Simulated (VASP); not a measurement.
Li: electric field gradients with PBE

Li:

```
Li
1.0
     3.13161    0.00000    0.00000
    -1.56580    2.71205    0.00000
     0.00000    0.00000    5.12673
Li
2
Direct
  0.33333 0.66667 0.25000
  0.66667 0.33333 0.75000
```

This isn't the form of Li at room conditions, which is bcc.

| Property | Result |
| --- | --- |
| Program | VASP 6.6.1 |
| Task | electric field gradients |
| Functional | PBE |
| Potentials or basis | VASP PAW PBE potentials, release 64 (Li_sv) |
| Cutoff | 520 eV |
| k mesh | 15 × 15 × 8 |
| Occupations | fermi-dirac, width 0.03 eV |
| Spin | no spin polarisation |
| Dipole correction | no |
| Further INCAR settings | ALGO = Normal; EDIFF = 1e-08; NBANDS = 10 |

```json
{
  "Band gap on the k mesh": "zero (bands 3 and 4 overlap by 4.47 eV)",
  "Largest electric field gradient by atom": "under 0.05 V/Å² on every atom"
}
```

Levels at points of the mesh, in eV from the Fermi level:
| k point | band 1 | band 2 | band 3 | band 4 | band 5 | band 6 | band 7 |
| --- | --- | --- | --- | --- | --- | --- | --- |
| (0.00, 0.00, 0.00) | -46.65 | -46.64 | -3.47 | 0.00 | 2.68 | 11.87 | 11.87 |
| (0.00, 0.00, 0.50) | -46.65 | -46.65 | -2.39 | -2.39 | 7.54 | 7.54 | 12.73 |

Wall time 17 s on 1 thread of Intel(R) Xeon(R) 6975P-C (Granite Rapids) (shared host), peak memory 0.17 GiB.
